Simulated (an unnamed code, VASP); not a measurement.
## MoH2: VASP beside the unnamed code

```
H Mo
1.0
     0.00000    3.23441    3.23441
     3.23441    0.00000    3.23441
     3.23441    3.23441    0.00000
H Mo
4 2
Direct
  0.62500 0.12500 0.12500
  0.12500 0.12500 0.62500
  0.12500 0.62500 0.12500
  0.12500 0.12500 0.12500
  0.50000 0.50000 0.50000
  0.75000 0.75000 0.75000
```

Change from the starting cell: species swapped into the TbFe2 type (Fd-3m, No. 227).

Alike in both runs: task relaxation of cell and atoms; functional PBE; k mesh 6 × 6 × 6; occupations gaussian, width 0.1 eV; no spin polarisation.

|  | VASP | unnamed code |
| --- | --- | --- |
| version | VASP 6.6.1 | unnamed code |
| potentials or method | VASP PAW PBE potentials, release 64 (H, Mo_sv), cutoff 600 eV | scalar-relativistic, plane waves, PAW |
| valence electrons in the cell | 32 | 32 |

VASP gave:

| Item | Value |
| --- | --- |
| gap on the k mesh at the Fermi level, each at its own relaxed structure (eV) | none |
| relaxed volume (Å³/atom) | 8.01 |
| relaxed length of the cell vector where the two differ most in proportion (Å) | 4.082 |

Question: Which values does the unnamed code return?

Answer: gap on the k mesh at the Fermi level, each at its own relaxed structure (eV): none; relaxed volume (Å³/atom): 7.99; relaxed length of the cell vector where the two differ most in proportion (Å): 4.078.

A gap of «none» marks a metal or a gap that the smearing closes.

Noted on VASP's run: the volume moved by over 15 %.

Run times:

- unnamed code: 6 s of wall time on 1 thread of an Intel Xeon 6975P-C (Granite Rapids), started by `dft run input.yaml --threads 1 --pin off --max-ram 2560MiB --backend cpu --events-out ev --progress --plain --runs-dir out`.

Each time is that of a single run on a shared host, so it is rough. The unnamed code's time covers its whole relaxation, of 6 steps. The unnamed code was a development build.
